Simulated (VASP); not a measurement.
# HgTe: phonons with r2SCAN

The system is HgTe.

```
Hg Te
1.0
     4.67550    0.00000    0.00000
    -2.33775    4.04910    0.00000
     0.00000    0.00000   10.38234
Hg Te
3 3
Direct
  0.69077 0.69077 0.00000
  0.30923 0.00000 0.66667
  0.00000 0.30923 0.33333
  0.51131 0.51131 0.50000
  0.48869 0.00000 0.16667
  0.00000 0.48869 0.83333
```

```
Program                : VASP 6.6.1
Task                   : phonons
Functional             : r2SCAN
Potentials or basis    : VASP PAW PBE potentials, release 64 (Hg, Te)
Cutoff                 : 520 eV
k mesh                 : 6 × 6 × 4
Occupations            : gaussian, width 0.05 eV
Spin                   : no spin polarisation
Dipole correction      : no
Further INCAR settings : ALGO = Normal; EDIFF = 1e-08; NBANDS = 36; IBRION = 6; POTIM = 0.015; NSW = 1
```

```json
{
 "Highest phonon frequency at Γ, LO-TO splitting left out": "178 cm⁻¹"
}
```

Phonon frequencies in cm⁻¹ (negative: imaginary):
```
              q point                                               frequencies
(0.000, 0.000, 0.000)  0 0 0 19 31 31 31 51 51 54 60 60 112 124 124 173 173 178
```

Wall time 32 min on 1 × NVIDIA H100 80GB with 1 thread of AMD EPYC 7R13 Processor (Zen 3), with other jobs on the host, peak memory 1.9 GiB.
